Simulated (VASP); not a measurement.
# BaH2 (Pnma) in VASP: a series of runs

Runs on BaH2. Level: PBEsol. Tasks: single point.

Program: VASP 6.6.1. These are calculated values, not measurements. Logs are shortened: lines on timing, memory, paths and dates and some standing lists are left out, and cuts for length are marked.

## (1) The cell of the first run

The structure is orthorhombic, space group Pnma (No. 62). The conventional cell has a = 6.837 Å, b = 4.196 Å, c = 7.910 Å, α = 90.00°, β = 90.00°, γ = 90.00°. Ba (site symmetry m) has 9 H at 2.51 to 3.02 Å within 3.3 Å. H (site symmetry m) has 4 Ba at 2.51 to 2.69 Å and 8 H at 3.07 to 3.41 Å within 3.5 Å. H (site symmetry m) has 5 Ba at 2.70 to 3.02 Å and 10 H at 3.07 to 3.62 Å within 3.7 Å.

## (2) Single point, PBEsol

The input, INCAR:

```
  PREC = Accurate
  ENCUT = 520
  EDIFF = 1E-6
  ISMEAR = -1
  SIGMA = 0.05
  LREAL = F
  LASPH = T
  NELM = 60
  ALGO = Normal
  ISIF = 2
  LWAVE = F
  LCHARG = F
  GGA = PS
  NBANDS = 36
```

The input, KPOINTS:

```
Automatic mesh
0
Gamma
  4 7 4
```

The input, POSCAR:

```
BaH2
1.0
    6.8369814433      0.0000000000      0.0000000000
    0.0000000000      4.1956034534      0.0000000000
    0.0000000000      0.0000000000      7.9100412517
Ba H
4 8
Direct
    0.7397100000      0.7500000000      0.1113700000
    0.7602900000      0.2500000000      0.6113700000
    0.2397100000      0.7500000000      0.3886300000
    0.2602900000      0.2500000000      0.8886300000
    0.3540000000      0.7500000000      0.0865000000
    0.1460000000      0.2500000000      0.5865000000
    0.8540000000      0.7500000000      0.4135000000
    0.6460000000      0.2500000000      0.9135000000
    0.9570000000      0.7500000000      0.8260000000
    0.5430000000      0.2500000000      0.3260000000
    0.4570000000      0.7500000000      0.6740000000
    0.0430000000      0.2500000000      0.1740000000
```

Potentials or basis: VASP PAW PBE potentials, release 64 (Ba_sv, H).

Launch:

```sh
cat potpaw_PBE.64/Ba_sv/POTCAR potpaw_PBE.64/H/POTCAR > POTCAR
mpirun -np 1 vasp_std > vasp.out
```

OUTCAR:

```text
PREC = Accurate
   ENCUT = 520
   EDIFF = 1E-6
   ISMEAR = -1
   LREAL = F
   LASPH = T
   NELM = 60
   ISIF = 2
   GGA = PS

 ion  position               nearest neighbor table
   1  0.740  0.750  0.111-   7 2.51   5 2.64   8 2.69   8 2.69   9 2.70   3 4.06   3 4.06   4 4.27
                             4 4.27   2 4.48   2 4.48   2 4.48   2 4.48   4 4.49   4 4.49
   2  0.760  0.250  0.611-   8 2.51   6 2.64   7 2.69   7 2.69  10 2.70   4 4.06   4 4.06   3 4.27
                             3 4.27   1 4.48   1 4.48   1 4.48   1 4.48   3 4.49   3 4.49
   3  0.240  0.750  0.389-   5 2.51   7 2.64   6 2.69   6 2.69  11 2.70   1 4.06   1 4.06   2 4.27
                             2 4.27   4 4.48   4 4.48   4 4.48   4 4.48   2 4.49   2 4.49
   4  0.260  0.250  0.889-   6 2.51   8 2.64   5 2.69   5 2.69  12 2.70   2 4.06   2 4.06   1 4.27
                             1 4.27   3 4.48   3 4.48   3 4.48   3 4.48   1 4.49   1 4.49
   5  0.354  0.750  0.087-   3 2.51   1 2.64   4 2.69   4 2.69
   6  0.146  0.250  0.587-   4 2.51   2 2.64   3 2.69   3 2.69
   7  0.854  0.750  0.413-   1 2.51   3 2.64   2 2.69   2 2.69
   8  0.646  0.250  0.913-   2 2.51   4 2.64   1 2.69   1 2.69
   9  0.957  0.750  0.826-   1 2.70
  10  0.543  0.250  0.326-   2 2.70
  11  0.457  0.750  0.674-   3 2.70
  12  0.043  0.250  0.174-   4 2.70

  LATTYP: Found a simple orthorhombic cell.
 ALAT       =     4.1956034534
 B/A-ratio  =     1.6295585413
 C/A-ratio  =     1.8853166987

  Lattice vectors:

 A1 = (   0.0000000000,  -4.1956034534,   0.0000000000)
 A2 = (   6.8369814433,   0.0000000000,   0.0000000000)
 A3 = (   0.0000000000,   0.0000000000,   7.9100412517)

Analysis of symmetry for initial positions (statically):
=====================================================================
 Subroutine PRICEL returns:
 Original cell was already a primitive cell.

 Routine SETGRP: Setting up the symmetry group for a
 simple orthorhombic supercell.

 Subroutine GETGRP returns: Found  8 space group operations
 (whereof  2 operations were pure point group operations)
 out of a pool of  8 trial point group operations.

The static configuration has the point symmetry S_2 .
 The point group associated with its full space group is D_2h.

Analysis of symmetry for dynamics (positions and initial velocities):
=====================================================================
 Subroutine PRICEL returns:
 Original cell was already a primitive cell.

 Routine SETGRP: Setting up the symmetry group for a
 simple orthorhombic supercell.

[... 138 lines left out ...]
   EMIN   =  10.00;   EMAX   =-10.00  energy-range for DOS
   EFERMI =   0.00;   METHOD = LEGACY
   ISMEAR =    -1;   SIGMA  =   0.05  broadening in eV -4-tet -1-fermi 0-gaus
   EFERMI_NEDOS =   21; number of points for ismear=-14 and -15
   IALGO  =     38    algorithm
   IMIX   =      4    mixing-type and parameters
     AMIX     =   0.40;   BMIX     =  1.00
     AMIX_MAG =   1.60;   BMIX_MAG =  1.00
  volume/ion in A,a.u.               =      18.91       127.60
  Fermi-wavevector in a.u.,A,eV,Ry     =   0.975460  1.843352 12.946241  0.951522
  Thomas-Fermi vector in A             =   2.106001
   LORBIT       =      0    0 simple, 1 ext, 2 COOP (PROOUT), +10 PAW based schemes
   GGA     = PS    functional components
   LHFCALC =     F    Hartree Fock is set to
   AEXX    =    0.0000 exact exchange contribution
   IVDW    =     0    specifies the selected vdW correction
   LEPSILON=     F    determine dielectric tensor
   LRPA    =     F    only Hartree local field effects (RPA)
 non-spin polarized calculation
  energy-cutoff  :      520.00
  volume of cell :      226.90
 maximum number of plane-waves:      6130
 NGX is ok and might be reduce to    54

 number of electron      47.9999998 magnetization

 Free energy of the ion-electron system (eV)
  ---------------------------------------------------
  ext. energy  EPLUGINS =         0.00000000
  ---------------------------------------------------
  free energy    TOTEN  =       -40.88080253 eV

  energy without entropy =      -40.88080253  energy(sigma->0) =      -40.88080253

 E-fermi :   0.8517     XC(G=0):  -8.4504

 val. band max:       -0.2532547893   @ k =   0.0000   0.0000   0.0000
 cond. band min:       2.5192630377   @ k =   0.5000   0.2857   0.0000
 fundamental gap:      2.7725178270
 Fermi energy:         0.8516844637

 k-point     1 :       0.0000    0.0000    0.0000
  band No.  band energies     occupation
      1     -26.3389      2.00000
      2     -26.2673      2.00000
      3     -26.2604      2.00000
      4     -26.2508      2.00000
      5     -12.0452      2.00000
      6     -11.8363      2.00000
[... 925 lines left out ...]
     35       5.9310      0.00000
     36       5.9310      0.00000

 [... further k-points ...]

------------------------ aborting loop because EDIFF is reached ----------------------------------------

  FORCE on cell =-STRESS in cart. coord.  units (eV):
  Direction    XX          YY          ZZ          XY          YZ          ZX
  --------------------------------------------------------------------------------------
  -------------------------------------------------------------------------------------
  Total       -1.8002751     -3.1750329     -1.3878344     -0.0000000      0.0000000      0.0000000
  in kB      -12.7119411    -22.4192576     -9.7996517     -0.0000000      0.0000000      0.0000000
  external PRESSURE =     -14.9769501 kB  Pullay stress =       0.0000000 kB

 VOLUME and BASIS-vectors are now :
 -----------------------------------------------------------------------------
  energy-cutoff  :      520.00
  volume of cell :      226.90
      direct lattice vectors                 reciprocal lattice vectors
     6.836981443  0.000000000  0.000000000     0.146263378  0.000000000  0.000000000
     0.000000000  4.195603453  0.000000000     0.000000000  0.238344737  0.000000000
     0.000000000  0.000000000  7.910041252     0.000000000  0.000000000  0.126421591

 POSITION                                       TOTAL-FORCE (eV/Angst)
 -----------------------------------------------------------------------------------
      5.05738      3.14670      0.88094        -0.049088      0.000000     -0.131380
      5.19809      1.04890      4.83596         0.049088     -0.000000     -0.131380
      1.63889      3.14670      3.07408        -0.049088     -0.000000      0.131380
      1.77960      1.04890      7.02910         0.049088      0.000000      0.131380
      2.42029      3.14670      0.68422         0.060210      0.000000     -0.307377
      0.99820      1.04890      4.63924        -0.060210      0.000000     -0.307377
      5.83878      3.14670      3.27080         0.060210      0.000000      0.307377
      4.41669      1.04890      7.22582        -0.060210      0.000000      0.307377
      6.54299      3.14670      6.53369         0.134337      0.000000     -0.102552
      3.71248      1.04890      2.57867        -0.134337      0.000000     -0.102552
      3.12450      3.14670      5.33137         0.134337      0.000000      0.102552
      0.29399      1.04890      1.37635        -0.134337      0.000000      0.102552
 -----------------------------------------------------------------------------------
    total drift:                                0.000000      0.000000      0.000000

  FREE ENERGIE OF THE ION-ELECTRON SYSTEM (eV)
  ---------------------------------------------------
  free  energy   TOTEN  =       -40.8808025303 eV

  energy  without entropy=      -40.8808025302  energy(sigma->0) =      -40.88080253
```

OSZICAR:

```text
N       E                     dE             d eps       ncg     rms          rms(c)
DAV:   1     0.306998262826E+03    0.30700E+03   -0.19881E+04  2592   0.113E+03
DAV:   2    -0.196761330809E+02   -0.32667E+03   -0.31115E+03  3920   0.222E+02
DAV:   3    -0.428190436016E+02   -0.23143E+02   -0.23007E+02  3396   0.628E+01
DAV:   4    -0.434145298411E+02   -0.59549E+00   -0.59480E+00  3920   0.845E+00
DAV:   5    -0.434218446820E+02   -0.73148E-02   -0.73134E-02  3296   0.958E-01    0.102E+01
DAV:   6    -0.413138844495E+02    0.21080E+01   -0.23983E+00  3060   0.453E+00    0.556E+00
DAV:   7    -0.408525994552E+02    0.46128E+00   -0.24827E+00  3152   0.445E+00    0.131E+00
DAV:   8    -0.408774946277E+02   -0.24895E-01   -0.20913E-01  3128   0.141E+00    0.317E-01
DAV:   9    -0.408809051120E+02   -0.34105E-02   -0.26456E-02  3180   0.477E-01    0.202E-01
DAV:  10    -0.408807308457E+02    0.17427E-03   -0.53690E-03  3044   0.222E-01    0.342E-02
DAV:  11    -0.408808127983E+02   -0.81953E-04   -0.35090E-04  3348   0.688E-02    0.310E-02
DAV:  12    -0.408808021147E+02    0.10684E-04   -0.39580E-05  3364   0.198E-02    0.801E-03
DAV:  13    -0.408808025303E+02   -0.41553E-06   -0.18976E-06  2384   0.501E-03
   1 F= -.40880803E+02 E0= -.40880803E+02  d E =-.214995E-10
```

Run time: 3.9 min. Hardware: 1 thread of Intel Xeon Platinum 8259CL at 2.50GHz (Skylake/Cascade Lake), shared host; peak memory 0.44 GiB.

Results:

```
Free energy            : -40.8808 eV
Pressure               : -1.5 GPa
Largest force          : 0.313 eV/Å
Band gap on the k mesh : 2.77 eV (least direct gap 3.23 eV)
```

Forces on the atoms (eV/Å):
```
Ba  -0.049  0.000 -0.131
Ba   0.049  0.000 -0.131
Ba  -0.049  0.000  0.131
Ba   0.049  0.000  0.131
H    0.060  0.000 -0.307
H   -0.060  0.000 -0.307
H    0.060  0.000  0.307
H   -0.060  0.000  0.307
H    0.134  0.000 -0.103
H   -0.134  0.000 -0.103
H    0.134  0.000  0.103
H   -0.134  0.000  0.103
```

Levels at points of the mesh, in eV from the valence-band top:
```
           k point  band 22  band 23  band 24  band 25  band 26  band 27
(0.00, 0.00, 0.00)    -0.58    -0.18     0.00     3.41     3.69     4.01
(0.50, 0.00, 0.00)    -0.54    -0.11    -0.11     3.29     3.29     3.72
(0.00, 0.00, 0.50)    -0.48    -0.25    -0.25     3.22     3.22     3.60
(0.50, 0.00, 0.50)    -0.63    -0.37    -0.37     3.20     3.20     3.33
```

Caveat: the PAW data sets were made with another functional, which shifts forces and pressure a little; spin-orbit coupling is left out, which moves the levels of the heavy elements. PBEsol gaps usually lie below the measured ones, often by a third to a half.

## (3) Single point, PBEsol

This run uses another cell than the first one, of 19.28 Å³/atom.

The input, INCAR:

```
SYSTEM = BaH2
PREC = Accurate ; ENCUT = 520
EDIFF = 1E-7 ; ISMEAR = -1
SIGMA = 0.05 ; LREAL = .False.
LASPH = .True. ; NELM = 100
ALGO = Normal ; ISIF = 2
LWAVE = .False. ; LCHARG = .False.
GGA = PS ; NBANDS = 36
```

The input, KPOINTS:

```
Automatic mesh
0
Gamma
  4 7 4
  0 0 0
```

POSCAR: that of step 2 with these lines changed.

```diff
@@ -2,5 +2,5 @@
 1.0
-    6.8369814433      0.0000000000      0.0000000000
-    0.0000000000      4.1956034534      0.0000000000
-    0.0000000000      0.0000000000      7.9100412517
+    6.8813786707      0.0000000000      0.0000000000
+    0.0000000000      4.2228483951      0.0000000000
+    0.0000000000      0.0000000000      7.9614065952
 Ba H
```

Potentials or basis: VASP PAW PBE potentials, release 64 (Ba_sv, H).

Launch:

```sh
cat potpaw_PBE.64/Ba_sv/POTCAR potpaw_PBE.64/H/POTCAR > POTCAR
mpirun -np 1 vasp_std > vasp.out
```

OUTCAR:

```text
SYSTEM = BaH2
   PREC = Accurate
   ENCUT = 520
   EDIFF = 1E-7
   ISMEAR = -1
   LREAL = .False.
   LASPH = .True.
   NELM = 100
   ISIF = 2
   GGA = PS

 ion  position               nearest neighbor table
   1  0.740  0.750  0.111-   7 2.53   5 2.66   8 2.71   8 2.71   9 2.72   3 4.09   3 4.09   4 4.30
                             4 4.30   2 4.51   2 4.51   2 4.51   2 4.51   4 4.52   4 4.52
   2  0.760  0.250  0.611-   8 2.53   6 2.66   7 2.71   7 2.71  10 2.72   4 4.09   4 4.09   3 4.30
                             3 4.30   1 4.51   1 4.51   1 4.51   1 4.51   3 4.52   3 4.52
   3  0.240  0.750  0.389-   5 2.53   7 2.66   6 2.71   6 2.71  11 2.72   1 4.09   1 4.09   2 4.30
                             2 4.30   4 4.51   4 4.51   4 4.51   4 4.51   2 4.52   2 4.52
   4  0.260  0.250  0.889-   6 2.53   8 2.66   5 2.71   5 2.71  12 2.72   2 4.09   2 4.09   1 4.30
                             1 4.30   3 4.51   3 4.51   3 4.51   3 4.51   1 4.52   1 4.52
   5  0.354  0.750  0.087-   3 2.53   1 2.66   4 2.71   4 2.71
   6  0.146  0.250  0.587-   4 2.53   2 2.66   3 2.71   3 2.71
   7  0.854  0.750  0.413-   1 2.53   3 2.66   2 2.71   2 2.71
   8  0.646  0.250  0.913-   2 2.53   4 2.66   1 2.71   1 2.71
[... 1158 lines left out ...]

  FORCE on cell =-STRESS in cart. coord.  units (eV):
  Direction    XX          YY          ZZ          XY          YZ          ZX
  --------------------------------------------------------------------------------------
  -------------------------------------------------------------------------------------
  Total       -2.5355949     -3.8987180     -2.3118392     -0.0000000      0.0000000      0.0000000
  in kB      -17.5598058    -26.9998685    -16.0102257     -0.0000000      0.0000000      0.0000000
  external PRESSURE =     -20.1899667 kB  Pullay stress =       0.0000000 kB

 VOLUME and BASIS-vectors are now :
 -----------------------------------------------------------------------------
  energy-cutoff  :      520.00
  volume of cell :      231.35
      direct lattice vectors                 reciprocal lattice vectors
     6.881378671  0.000000000  0.000000000     0.145319717  0.000000000  0.000000000
     0.000000000  4.222848395  0.000000000     0.000000000  0.236806986  0.000000000
     0.000000000  0.000000000  7.961406595     0.000000000  0.000000000  0.125605945

 POSITION                                       TOTAL-FORCE (eV/Angst)
 -----------------------------------------------------------------------------------
      5.09022      3.16714      0.88666        -0.053731      0.000000     -0.134155
      5.23184      1.05571      4.86737         0.053731     -0.000000     -0.134155
      1.64954      3.16714      3.09404        -0.053731      0.000000      0.134155
      1.79115      1.05571      7.07474         0.053731      0.000000      0.134155
      2.43601      3.16714      0.68866         0.064092      0.000000     -0.295507
      1.00468      1.05571      4.66936        -0.064092      0.000000     -0.295507
      5.87670      3.16714      3.29204         0.064092     -0.000000      0.295507
      4.44537      1.05571      7.27274        -0.064092      0.000000      0.295507
      6.58548      3.16714      6.57612         0.125981      0.000000     -0.087374
      3.73659      1.05571      2.59542        -0.125981      0.000000     -0.087374
      3.14479      3.16714      5.36599         0.125981      0.000000      0.087374
      0.29590      1.05571      1.38528        -0.125981      0.000000      0.087374
 -----------------------------------------------------------------------------------
    total drift:                                0.000000      0.000000      0.000000

  FREE ENERGIE OF THE ION-ELECTRON SYSTEM (eV)
  ---------------------------------------------------
  free  energy   TOTEN  =       -40.8334845782 eV

  energy  without entropy=      -40.8334845782  energy(sigma->0) =      -40.83348458
```

OSZICAR:

```text
N       E                     dE             d eps       ncg     rms          rms(c)
DAV:   1     0.307920952997E+03    0.30792E+03   -0.19687E+04  2592   0.113E+03
DAV:   2    -0.191997191345E+02   -0.32712E+03   -0.31181E+03  3888   0.223E+02
DAV:   3    -0.427268591068E+02   -0.23527E+02   -0.23390E+02  3400   0.641E+01
DAV:   4    -0.433484026975E+02   -0.62154E+00   -0.62087E+00  3984   0.856E+00
DAV:   5    -0.433524482093E+02   -0.40455E-02   -0.40447E-02  3236   0.846E-01    0.100E+01
DAV:   6    -0.412577182391E+02    0.20947E+01   -0.24078E+00  3064   0.447E+00    0.544E+00
DAV:   7    -0.408037538258E+02    0.45396E+00   -0.24521E+00  3160   0.437E+00    0.130E+00
DAV:   8    -0.408299581769E+02   -0.26204E-01   -0.20544E-01  3152   0.137E+00    0.319E-01
DAV:   9    -0.408335617499E+02   -0.36036E-02   -0.26027E-02  3180   0.471E-01    0.202E-01
DAV:  10    -0.408334115474E+02    0.15020E-03   -0.53261E-03  3032   0.218E-01    0.340E-02
DAV:  11    -0.408334947163E+02   -0.83169E-04   -0.35091E-04  3380   0.680E-02    0.307E-02
DAV:  12    -0.408334844295E+02    0.10287E-04   -0.38775E-05  3376   0.196E-02    0.790E-03
DAV:  13    -0.408334848488E+02   -0.41928E-06   -0.19553E-06  3324   0.498E-03    0.566E-03
DAV:  14    -0.408334846529E+02    0.19592E-06   -0.63170E-07  2496   0.239E-03    0.166E-03
DAV:  15    -0.408334845782E+02    0.74680E-07   -0.70684E-08  1712   0.957E-04
   1 F= -.40833485E+02 E0= -.40833485E+02  d E =-.134232E-10
```

stdout:

```text
POSCAR found type information on POSCAR BaH
 POSCAR found :  2 types and      12 ions
 scaLAPACK will be used
 -----------------------------------------------------------------------------
|                                                                             |
|                                                                             |
|     You enforced a specific xc type in the INCAR file but a different       |
|     I HOPE YOU KNOW WHAT YOU ARE DOING!                                     |
|                                                                             |
 -----------------------------------------------------------------------------

 LDA part: xc-table for (Slater+PW92), standard interpolation
 POSCAR, INCAR and KPOINTS ok, starting setup
 FFT: planning ... GRIDC
 FFT: planning ... GRID_SOFT
 FFT: planning ... GRID
 WAVECAR not read
 entering main loop
```

Wall time 5.3 min (1 thread of Intel Xeon Platinum 8259CL at 2.50GHz (Skylake/Cascade Lake), shared host); peak memory 0.45 GiB.

Results:

| Quantity | Value |
| --- | --- |
| Free energy | -40.8335 eV |
| Pressure | -2.0 GPa |
| Largest force | 0.302 eV/Å |
| Band gap on the k mesh | 2.77 eV (least direct gap 3.22 eV) |

Forces in eV/Å, atoms in the order of the input:
```
Ba  -0.054  0.000 -0.134
Ba   0.054  0.000 -0.134
Ba  -0.054  0.000  0.134
Ba   0.054  0.000  0.134
H    0.064  0.000 -0.296
H   -0.064  0.000 -0.296
H    0.064  0.000  0.296
H   -0.064  0.000  0.296
H    0.126  0.000 -0.087
H   -0.126  0.000 -0.087
H    0.126  0.000  0.087
H   -0.126  0.000  0.087
```

Levels at points of the mesh, in eV from the valence-band top:
```tsv
k point	band 20	band 21	band 22	band 23	band 24	band 25	band 26	band 27	band 28	band 29
(0.00, 0.00, 0.00)	-0.94	-0.68	-0.59	-0.20	0.00	3.40	3.66	3.99	4.28	4.52
(0.50, 0.00, 0.00)	-1.19	-0.53	-0.53	-0.14	-0.14	3.28	3.28	3.70	3.70	4.28
(0.00, 0.00, 0.50)	-0.99	-0.47	-0.47	-0.25	-0.25	3.21	3.21	3.58	3.58	4.73
(0.50, 0.00, 0.50)	-1.49	-0.61	-0.61	-0.36	-0.36	3.19	3.19	3.32	3.32	4.82
```

Caveat: the PAW data sets were made with another functional, which shifts forces and pressure a little; spin-orbit coupling is left out, which moves the levels of the heavy elements.

[end of part 1 of 2]
